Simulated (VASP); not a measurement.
# InSb (F-43m) in VASP: notebook

InSb is run at these levels: PBEsol; tasks: single point.

Everything below comes from runs of VASP 6.6.1. Logs are shortened: lines on timing, memory, paths and dates and some standing lists are left out, and cuts for length are marked.

## 1. The cell of the first run

The structure is cubic, space group F-43m (No. 216). The conventional cell has a = 6.479 Å, b = 6.479 Å, c = 6.479 Å, α = 90.00°, β = 90.00°, γ = 90.00°. Within 3.7 Å of In (site symmetry -43m) lie 4 Sb at 2.81 Å. Sb (site symmetry -43m) has 4 In at 2.81 Å within 3.7 Å.

## 2. Single point, PBEsol

File INCAR:

```
SYSTEM = InSb
PREC = Accurate ; ENCUT = 500
EDIFF = 1E-6 ; ISMEAR = 0
SIGMA = 0.1 ; LREAL = .FALSE.
LASPH = .TRUE. ; NELM = 120
ALGO = Normal ; ISIF = 2
LWAVE = .FALSE. ; LCHARG = .FALSE.
GGA = PS ; NBANDS = 16
GGA_COMPAT = .FALSE.
```

File KPOINTS:

```
Automatic mesh
0
G
  6 6 6
  0 0 0
```

File POSCAR:

```
InSb
1.0
    0.0000000000      3.2395000000      3.2395000000
    3.2395000000      0.0000000000      3.2395000000
    3.2395000000      3.2395000000      0.0000000000
In Sb
1 1
Direct
    0.0000000000      0.0000000000      0.0000000000
    0.2500000000      0.2500000000      0.2500000000
```

Potentials or basis: VASP PAW PBE potentials, release 64 (In_d, Sb).

On the command line:

```sh
$ cat potpaw_PBE.64/In_d/POTCAR potpaw_PBE.64/Sb/POTCAR > POTCAR
$ mpirun -np 1 vasp_std > vasp.out
```

OUTCAR:

```text
SYSTEM = InSb
   PREC = Accurate
   ENCUT = 500
   EDIFF = 1E-6
   ISMEAR = 0
   LREAL = .FALSE.
   LASPH = .TRUE.
   NELM = 120
   ISIF = 2
   GGA = PS

 ion  position               nearest neighbor table
   1  0.000  0.000  0.000-   2 2.81   2 2.81   2 2.81   2 2.81
   2  0.250  0.250  0.250-   1 2.81   1 2.81   1 2.81   1 2.81

  LATTYP: Found a face centered cubic cell.
 ALAT       =     6.4790000000

  Lattice vectors:

 A1 = (   0.0000000000,   3.2395000000,   3.2395000000)
 A2 = (   3.2395000000,   0.0000000000,   3.2395000000)
 A3 = (   3.2395000000,   3.2395000000,   0.0000000000)

Analysis of symmetry for initial positions (statically):
=====================================================================
 Subroutine PRICEL returns:
 Original cell was already a primitive cell.

 Routine SETGRP: Setting up the symmetry group for a
 face centered cubic supercell.

 Subroutine GETGRP returns: Found 24 space group operations
 (whereof 24 operations were pure point group operations)
 out of a pool of 48 trial point group operations.

The static configuration has the point symmetry T_d .

Analysis of symmetry for dynamics (positions and initial velocities):
=====================================================================
 Subroutine PRICEL returns:
 Original cell was already a primitive cell.

 Routine SETGRP: Setting up the symmetry group for a
 face centered cubic supercell.

 Subroutine GETGRP returns: Found 24 space group operations
 (whereof 24 operations were pure point group operations)
 out of a pool of 48 trial point group operations.

The dynamic configuration has the point symmetry T_d .

 Subroutine INISYM returns: Found 24 space group operations
 (whereof 24 operations are pure point group operations),
 and found     1 'primitive' translations

----------------------------------------------------------------------------------------

                                     Primitive cell

  volume of cell :      67.9930

  direct lattice vectors                    reciprocal lattice vectors
     0.000000000  3.239500000  3.239500000    -0.154344806  0.154344806  0.154344806
     3.239500000  0.000000000  3.239500000     0.154344806 -0.154344806  0.154344806
     3.239500000  3.239500000  0.000000000     0.154344806  0.154344806 -0.154344806

  length of vectors
     4.581344835  4.581344835  4.581344835     0.267333046  0.267333046  0.267333046

  position of ions in fractional coordinates (direct lattice)
     0.000000000  0.000000000  0.000000000
     0.250000000  0.250000000  0.250000000

  ion indices of the primitive-cell ions
   primitive index   ion index
                 1           1
                 2           2

----------------------------------------------------------------------------------------

 KPOINTS: Automatic mesh

Automatic generation of k-mesh.
 Grid dimensions read from file:
 generate k-points for:    6    6    6

 Generating k-lattice:

  Cartesian coordinates                     Fractional coordinates (reciprocal lattice)
    -0.025724134  0.025724134  0.025724134     0.166666667  0.000000000  0.000000000
     0.025724134 -0.025724134  0.025724134     0.000000000  0.166666667  0.000000000
     0.025724134  0.025724134 -0.025724134     0.000000000  0.000000000  0.166666667

  Length of vectors
     0.044555508  0.044555508  0.044555508

  Shift w.r.t. Gamma in fractional coordinates (k-lattice)
     0.000000000  0.000000000  0.000000000

 Subroutine IBZKPT returns following result:
 ===========================================

 Found     16 irreducible k-points:

 Following reciprocal coordinates:
            Coordinates               Weight
  0.000000  0.000000  0.000000      1.000000
  0.166667  0.000000  0.000000      8.000000
  0.333333  0.000000  0.000000      8.000000
  0.500000  0.000000  0.000000      4.000000
  0.166667  0.166667  0.000000      6.000000
  0.333333  0.166667  0.000000     24.000000
[... 8 lines left out ...]
 -0.333333  0.333333  0.166667     24.000000
 -0.333333  0.500000  0.166667     12.000000
   k-points           NKPTS =     16   k-points in BZ     NKDIM =     16   number of bands    NBANDS=     16
   number of dos      NEDOS =    301   number of ions     NIONS =      2
   total plane-waves  NPLWV =  46656
   dimension x,y,z NGX =    36 NGY =   36 NGZ =   36
   dimension x,y,z NGXF=    72 NGYF=   72 NGZF=   72
   ions per type =               1   1
   NGX,Y,Z   is equivalent  to a cutoff of  13.06, 13.06, 13.06 a.u.
   NGXF,Y,Z  is equivalent  to a cutoff of  26.13, 26.13, 26.13 a.u.
 SYSTEM =  InSb
   PREC   = accura    normal or accurate (medium, high low for compatibility)
   ISTART =      0    job   : 0-new  1-cont  2-samecut
   ICHARG =      2    charge: 1-file 2-atom 10-const
   ISPIN  =      1    spin polarized calculation?
   LNONCOLLINEAR =      F non collinear calculations
   LSORBIT =      F    spin-orbit coupling
   LASPH  =      T    aspherical Exc in radial PAW
   ENCUT  =  500.0 eV  36.75 Ry    6.06 a.u.   8.35  8.35  8.35*2*pi/ulx,y,z
   NELM   =    120;   NELMIN=  2; NELMDL= -5     # of ELM steps
   EDIFF  = 0.1E-05   stopping-criterion for ELM
   LREAL  =      F    real-space projection
   EDIFFG = 0.1E-04   stopping-criterion for IOM
   NSW    =      0    number of steps for IOM
   IBRION =     -1    ionic relax: 0-MD 1-quasi-New 2-CG
   NFREE  =      0    steps in history (QN), initial steepest desc. (CG)
   ISIF   =      2    stress and relaxation
   ISYM   =      2    0-nonsym 1-usesym 2-fastsym
   POTIM  = 0.5000    time-step for ionic-motion
   TEBEG  =    0.0;   TEEND  =   0.0 temperature during run
   PSTRESS=    0.0 pullay stress
   NELECT =      18.0000    total number of electrons
   NUPDOWN=      -1.0000    fix difference up-down
   EMIN   =  10.00;   EMAX   =-10.00  energy-range for DOS
   EFERMI =   0.00;   METHOD = LEGACY
   ISMEAR =     0;   SIGMA  =   0.10  broadening in eV -4-tet -1-fermi 0-gaus
   EFERMI_NEDOS =   21; number of points for ismear=-14 and -15
   IALGO  =     38    algorithm
   IMIX   =      4    mixing-type and parameters
     AMIX     =   0.40;   BMIX     =  1.00
     AMIX_MAG =   1.60;   BMIX_MAG =  1.00
  volume/ion in A,a.u.               =      34.00       229.42
  Fermi-wavevector in a.u.,A,eV,Ry     =   1.051181  1.986445 15.034198  1.104982
  Thomas-Fermi vector in A             =   2.186214
   LORBIT       =      0    0 simple, 1 ext, 2 COOP (PROOUT), +10 PAW based schemes
   GGA     = PS    functional components
   LHFCALC =     F    Hartree Fock is set to
   AEXX    =    0.0000 exact exchange contribution
   IVDW    =     0    specifies the selected vdW correction
   LEPSILON=     F    determine dielectric tensor
   LRPA    =     F    only Hartree local field effects (RPA)
 non-spin polarized calculation
 Gauss-broadening in eV      SIGMA  =   0.10
  energy-cutoff  :      500.00
  volume of cell :       67.99
 maximum number of plane-waves:      1759
 NGX is ok and might be reduce to    36

 number of electron      17.9999993 magnetization

 Free energy of the ion-electron system (eV)
  ---------------------------------------------------
  ext. energy  EPLUGINS =         0.00000000
  ---------------------------------------------------
  free energy    TOTEN  =        -7.67352877 eV

  energy without entropy =       -7.67281454  energy(sigma->0) =       -7.67317166

 E-fermi :   5.0004     XC(G=0):  -8.8651

 val. band max:        4.9699839356   @ k =   0.0000   0.0000   0.0000
 cond. band min:       5.4379989820   @ k =   0.5000   0.0000   0.0000
 fundamental gap:      0.4680150464
 Fermi energy:         5.0004420411

 k-point     1 :       0.0000    0.0000    0.0000
  band No.  band energies     occupation
      1      -9.5783      2.00000
      2      -9.5783      2.00000
      3      -9.5783      2.00000
      4      -9.4920      2.00000
      5      -9.4920      2.00000
      6      -5.7796      2.00000
[... 8 lines left out ...]
     15      13.2513      0.00000
     16      13.2513      0.00000

 k-point     2 :       0.1667    0.0000    0.0000
  band No.  band energies     occupation
      1      -9.5908      2.00000
      2      -9.5728      2.00000
      3      -9.5728      2.00000
      4      -9.4924      2.00000
      5      -9.4924      2.00000
      6      -5.5294      2.00000
[... 8 lines left out ...]
     15      12.2436      0.00000
     16      12.2436      0.00000

 k-point     3 :       0.3333    0.0000    0.0000
  band No.  band energies     occupation
      1      -9.6154      2.00000
      2      -9.5631      2.00000
      3      -9.5631      2.00000
      4      -9.4916      2.00000
      5      -9.4916      2.00000
      6      -4.8809      2.00000
[... 8 lines left out ...]
     15      12.6646      0.00000
     16      12.6646      0.00000

 k-point     4 :       0.5000    0.0000    0.0000
  band No.  band energies     occupation
      1      -9.6274      2.00000
      2      -9.5592      2.00000
      3      -9.5592      2.00000
      4      -9.4903      2.00000
      5      -9.4903      2.00000
      6      -4.4035      2.00000
[... 8 lines left out ...]
     15      14.1162      0.00000
     16      14.1162      0.00000

 k-point     5 :       0.1667    0.1667    0.0000
  band No.  band energies     occupation
      1      -9.6008      2.00000
      2      -9.5673      2.00000
      3      -9.5673      2.00000
      4      -9.4962      2.00000
      5      -9.4897      2.00000
      6      -5.4445      2.00000
[... 8 lines left out ...]
     15      12.2393      0.00000
     16      13.5309      0.00000

 k-point     6 :       0.3333    0.1667    0.0000
  band No.  band energies     occupation
      1      -9.6211      2.00000
      2      -9.5588      2.00000
      3      -9.5569      2.00000
      4      -9.4987      2.00000
      5      -9.4882      2.00000
      6      -4.9153      2.00000
[... 8 lines left out ...]
     15      13.2001      0.00000
     16      13.6249      0.00000

 k-point     7 :       0.5000    0.1667    0.0000
  band No.  band energies     occupation
      1      -9.6333      2.00000
      2      -9.5551      2.00000
      3      -9.5522      2.00000
      4      -9.4959      2.00000
      5      -9.4890      2.00000
      6      -4.2919      2.00000
[... 8 lines left out ...]
     15      13.8978      0.00000
     16      14.2153      0.00000

 k-point     8 :      -0.3333    0.1667    0.0000
  band No.  band energies     occupation
      1      -9.6278      2.00000
      2      -9.5563      2.00000
      3      -9.5563      2.00000
      4      -9.4931      2.00000
      5      -9.4919      2.00000
      6      -4.4684      2.00000
[... 8 lines left out ...]
     15      12.7186      0.00000
     16      14.0486      0.00000

 k-point     9 :      -0.1667    0.1667    0.0000
  band No.  band energies     occupation
      1      -9.6084      2.00000
      2      -9.5666      2.00000
      3      -9.5627      2.00000
      4      -9.4947      2.00000
      5      -9.4908      2.00000
      6      -5.1382      2.00000
[... 8 lines left out ...]
     15      12.6933      0.00000
     16      13.0876      0.00000

 k-point    10 :       0.3333    0.3333    0.0000
  band No.  band energies     occupation
      1      -9.6417      2.00000
      2      -9.5449      2.00000
      3      -9.5449      2.00000
      4      -9.5064      2.00000
      5      -9.4851      2.00000
      6      -4.5444      2.00000
[... 8 lines left out ...]
     15      14.3451      0.00000
     16      15.0631      0.00000

 k-point    11 :       0.5000    0.3333    0.0000
  band No.  band energies     occupation
      1      -9.6506      2.00000
      2      -9.5418      2.00000
      3      -9.5392      2.00000
      4      -9.5066      2.00000
      5      -9.4854      2.00000
      6      -3.9972      2.00000
[... 8 lines left out ...]
     15      14.5923      0.00000
     16      15.1658      0.00000

 k-point    12 :      -0.3333    0.3333    0.0000
  band No.  band energies     occupation
      1      -9.6425      2.00000
      2      -9.5486      2.00000
      3      -9.5441      2.00000
      4      -9.4992      2.00000
      5      -9.4903      2.00000
      6      -3.9540      2.00000
[... 8 lines left out ...]
     15      12.7167      0.00000
     16      15.8926      0.00000

 k-point    13 :       0.5000    0.5000    0.0000
  band No.  band energies     occupation
      1      -9.6607      2.00000
      2      -9.5334      2.00000
      3      -9.5334      2.00000
      4      -9.5121      2.00000
      5      -9.4828      2.00000
      6      -3.7894      2.00000
[... 8 lines left out ...]
     15      15.2009      0.00000
     16      15.5144      0.00000

 k-point    14 :       0.5000    0.3333    0.1667
  band No.  band energies     occupation
      1      -9.6367      2.00000
      2      -9.5524      2.00000
      3      -9.5466      2.00000
      4      -9.5007      2.00000
      5      -9.4881      2.00000
      6      -4.3504      2.00000
[... 8 lines left out ...]
     15      13.7441      0.00000
     16      15.1523      0.00000

 k-point    15 :      -0.3333    0.3333    0.1667
  band No.  band energies     occupation
      1      -9.6422      2.00000
      2      -9.5515      2.00000
      3      -9.5418      2.00000
      4      -9.4991      2.00000
      5      -9.4901      2.00000
      6      -3.9533      2.00000
[... 8 lines left out ...]
     15      14.5243      0.00000
     16      15.0359      0.00000

 k-point    16 :      -0.3333    0.5000    0.1667
  band No.  band energies     occupation
      1      -9.6512      2.00000
      2      -9.5447      2.00000
      3      -9.5356      2.00000
      4      -9.5049      2.00000
      5      -9.4873      2.00000
      6      -3.7609      2.00000
[... 8 lines left out ...]
     15      14.7298      0.00000
     16      15.4157      0.00000

------------------------ aborting loop because EDIFF is reached ----------------------------------------

  FORCE on cell =-STRESS in cart. coord.  units (eV):
  Direction    XX          YY          ZZ          XY          YZ          ZX
  --------------------------------------------------------------------------------------
  -------------------------------------------------------------------------------------
  Total        0.3906120      0.3906120      0.3906120      0.0000000      0.0000000     -0.0000000
  in kB        9.2043319      9.2043319      9.2043319      0.0000000      0.0000000     -0.0000000
  external PRESSURE =       9.2043319 kB  Pullay stress =       0.0000000 kB

 VOLUME and BASIS-vectors are now :
 -----------------------------------------------------------------------------
  energy-cutoff  :      500.00
  volume of cell :       67.99
      direct lattice vectors                 reciprocal lattice vectors
     0.000000000  3.239500000  3.239500000    -0.154344806  0.154344806  0.154344806
     3.239500000  0.000000000  3.239500000     0.154344806 -0.154344806  0.154344806
     3.239500000  3.239500000  0.000000000     0.154344806  0.154344806 -0.154344806

 POSITION                                       TOTAL-FORCE (eV/Angst)
 -----------------------------------------------------------------------------------
      0.00000      0.00000      0.00000        -0.000000      0.000000      0.000000
      1.61975      1.61975      1.61975         0.000000      0.000000     -0.000000
 -----------------------------------------------------------------------------------
    total drift:                                0.000000      0.000000      0.000000

  FREE ENERGIE OF THE ION-ELECTRON SYSTEM (eV)
  ---------------------------------------------------
  free  energy   TOTEN  =        -7.6735287689 eV

  energy  without entropy=       -7.6728145439  energy(sigma->0) =       -7.67317166
```

It took 16 s on 1 thread of Intel Xeon Platinum 8259CL at 2.50GHz (Skylake/Cascade Lake), shared host; peak memory 0.21 GiB.

What came out:

```yaml
Free_energy: -7.6735 eV
Pressure: 0.9 GPa
Band_gap_on_the_k_mesh: zero (filled and empty bands touch)
```

Caveat: semilocal functionals underestimate gaps, and a narrow one can read as zero; the PAW data sets were made with another functional, which shifts forces and pressure a little; spin-orbit coupling is left out, which moves the levels of the heavy elements.

## 3. Single point, PBEsol

This run uses another cell than the first one, of 34.65 Å³/atom.

File INCAR:

```
SYSTEM = InSb
  PREC = Accurate
  ENCUT = 500
  EDIFF = 1E-6
  ISMEAR = 0
  SIGMA = 0.1
  LREAL = .False.
  LASPH = .True.
  NELM = 120
  ALGO = Normal
  ISIF = 2
  LWAVE = .False.
  LCHARG = .False.
  GGA = PS
  NBANDS = 16
  GGA_COMPAT = .False.
```

File KPOINTS:

```
regular mesh
0
Gamma
  10 10 10
  0 0 0
```

File POSCAR:

```
InSb
1.0
    0.0000000000      3.2599850288      3.2599850288
    3.2599850288      0.0000000000      3.2599850288
    3.2599850288      3.2599850288      0.0000000000
In Sb
1 1
Direct
    0.0000000000      0.0000000000      0.0000000000
    0.2500000000      0.2500000000      0.2500000000
```

Potentials or basis: VASP PAW PBE potentials, release 64 (In_d, Sb).

On the command line:

```sh
$ cat potpaw_PBE.64/In_d/POTCAR potpaw_PBE.64/Sb/POTCAR > POTCAR
$ mpirun -np 1 vasp_std > vasp.out
```

It took 36 s on 1 thread of Intel Xeon Platinum 8259CL at 2.50GHz (Skylake/Cascade Lake), shared host; peak memory 0.23 GiB.

It converged, with:

```yaml
Free_energy: -7.6997 eV
Pressure: 0.0 GPa
Band_gap_on_the_k_mesh: zero (filled and empty bands touch)
```

Levels at points of the mesh, in eV from the Fermi level:
| k point | band 7 | band 8 | band 9 | band 10 | band 11 | band 12 |
| --- | --- | --- | --- | --- | --- | --- |
| (0.00, 0.00, 0.00) | -0.41 | -0.04 | -0.04 | -0.04 | 2.89 | 2.89 |
| (0.50, 0.00, 0.00) | -5.61 | -1.02 | -1.02 | 0.40 | 3.73 | 3.73 |
| (0.50, 0.50, 0.00) | -5.91 | -2.26 | -2.26 | 1.24 | 1.25 | 7.97 |

Caveat: semilocal functionals underestimate gaps, and a narrow one can read as zero; the PAW data sets were made with another functional, which shifts forces and pressure a little; spin-orbit coupling is left out, which moves the levels of the heavy elements.

The gap in the log of VASP goes by the Fermi energy; the results here count the filled bands.